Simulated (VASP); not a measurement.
Runs of VASP 6.6.1 on Co. The structure is that of space group P6/mmm (No. 191), or close to it. The cells are those of the table. 

| cell | k mesh | gap on the mesh (eV) | pressure (GPa) |
| --- | --- | --- | --- |
| a = 3.753, b = 3.753, c = 2.301 Å, angles 90.0, 90.0, 120.0°, 3 atoms | 11 × 11 × 15 | none | 27.5 |
| a = 3.959, b = 3.959, c = 2.428 Å, angles 90.0, 90.0, 120.0°, 3 atoms | 11 × 11 × 15 | none | (b) |
| a = 3.859, b = 3.859, c = 2.366 Å, angles 90.0, 90.0, 120.0°, 3 atoms | 9 × 9 × 13 | none | 0.4 |
| a = 3.910, b = 3.910, c = 2.397 Å, angles 90.0, 90.0, 120.0°, 3 atoms | 11 × 11 × 15 | none | -9.2 |
| a = 4.008, b = 4.008, c = 2.457 Å, angles 90.0, 90.0, 120.0°, 3 atoms | 11 × 11 × 15 | none | (a) |

Alike in all rows: task single point; level r2SCAN; potentials or basis VASP PAW PBE potentials, release 64 (Co); no spin polarisation; cutoff (eV) 520; smearing fermi-dirac 0.1 eV.

Task: Estimate the missing entries.

Result: (a) -22.8; (b) -16.8.

Caveats: the PAW data sets were made with another functional, which shifts forces and pressure a little; the run has no spin polarisation.

A gap of «none» marks levels without a gap at the run's occupations.

Run times: 5 timed runs behind this (r2SCAN single point; inputs of 3 atoms) needed 2.4 to 5.2 min of wall time each (median 4.3 min), on one MPI rank of Intel Xeon Platinum 8488C (Sapphire Rapids). Launch command: `mpirun -np 1 vasp_std > vasp.out`. The hosts were shared with other jobs.
